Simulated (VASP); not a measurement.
A run of VASP 6.6.1:

INCAR

```
SYSTEM = Sn2I7
PREC = Accurate
ENCUT = 400
EDIFF = 1E-6
ISMEAR = 0
SIGMA = 0.1
LREAL = .False.
LASPH = .True.
NELM = 120
ALGO = Normal
ISIF = 2
LWAVE = .False.
LCHARG = .False.
GGA = PE
NBANDS = 48
GGA_COMPAT = .False.
```

The input KPOINTS:

```
regular mesh
0
Gamma
  2 2 1
  0 0 0
```

The input POSCAR:

```
Sn2I7
1.0
    6.0629160000      0.0000000000      0.0000000000
    0.0000000000      6.0629160000      0.0000000000
    0.0000000000      0.0000000000     12.1258320000
Sn I
2 7
Direct
   -0.1156506209      0.1157477689      0.0767178698
    0.0167846627     -0.0168430504      0.4966546625
    0.6783981503      0.6954574334      0.1140278869
    0.2549220540      0.7449466560      0.3518438982
    0.7560653982      0.2438513085      0.3667669979
    0.2811902721      0.2278685702      0.6274851903
    0.7720674342      0.7188138513      0.6275162809
    0.3046524148      0.3216750818      1.1140567509
    0.7867725695      0.2134984222      0.8604734092
```

Potentials or basis: VASP PAW PBE potentials, release 64 (Sn_d, I).

Run with:

```sh
$ cat potpaw_PBE.64/Sn_d/POTCAR potpaw_PBE.64/I/POTCAR > POTCAR
$ mpirun -np 1 vasp_std > vasp.out
```

Hardware: 1 thread of Intel Xeon 8481C (shared host).

How long does it take, and how much memory?

Wall time 92 s on 1 thread of Intel Xeon 8481C (shared host), peak memory 0.35 GiB. Counts: scf iterations 15, k points 4.
